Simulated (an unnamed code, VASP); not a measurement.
One calculation of ZrTaN, two programs

```
CELL_PARAMETERS angstrom
3.51233 0.00000 0.00000
0.00000 3.51233 0.00000
0.00000 0.00000 6.61004
ATOMIC_POSITIONS crystal
Zr 0.00000 0.00000 0.75000
Zr 0.00000 0.00000 0.25000
Ta 0.50000 0.50000 0.00000
Ta 0.50000 0.50000 0.50000
N 0.50000 0.00000 0.50000
N 0.00000 0.50000 0.00000
```

Change from the starting cell: species swapped into the HoCoC type (P4_2/mmc, No. 131).

Alike in both runs: task single point; functional PBE; k mesh 6 × 6 × 4; occupations gaussian, width 0.1 eV; collinear spin.

|  | VASP | unnamed code |
| --- | --- | --- |
| version | VASP 6.6.1 | unnamed code |
| potentials or method | VASP PAW PBE potentials, release 64 (Zr_sv, Ta_pv, N) | scalar-relativistic, plane waves, PAW |
| plane-wave cutoff (eV) | 520 | 420 |
| valence electrons in the cell | 56 | 60 |

```csv
,VASP,unnamed code,unnamed code less VASP
gap on the k mesh at the Fermi level (eV),none,none,-
net moment per atom (μB),0.00,0.00,0.000
```

A gap of «none» marks a metal or a gap that the smearing closes. With one functional, cell and mesh, what is left measures potentials, basis and numerics. VASP's potentials hold 56 valence electrons a cell and the unnamed code's 60, so a difference there can come from the potentials and not from the codes. The unnamed code's warnings: seeded moment not kept.

Spin-orbit coupling is off throughout.

Cost of the runs:

- unnamed code: 22 s of wall time on 1 thread of an Arm Neoverse V1, started by `dft run input.yaml --threads 1 --pin off --max-ram 2560MiB --backend cpu --events-out ev --progress --plain --runs-dir out`.

Each run was timed once on a shared host, so it is rough. A run may also have computed things that aren't shown. The unnamed code was a development build.
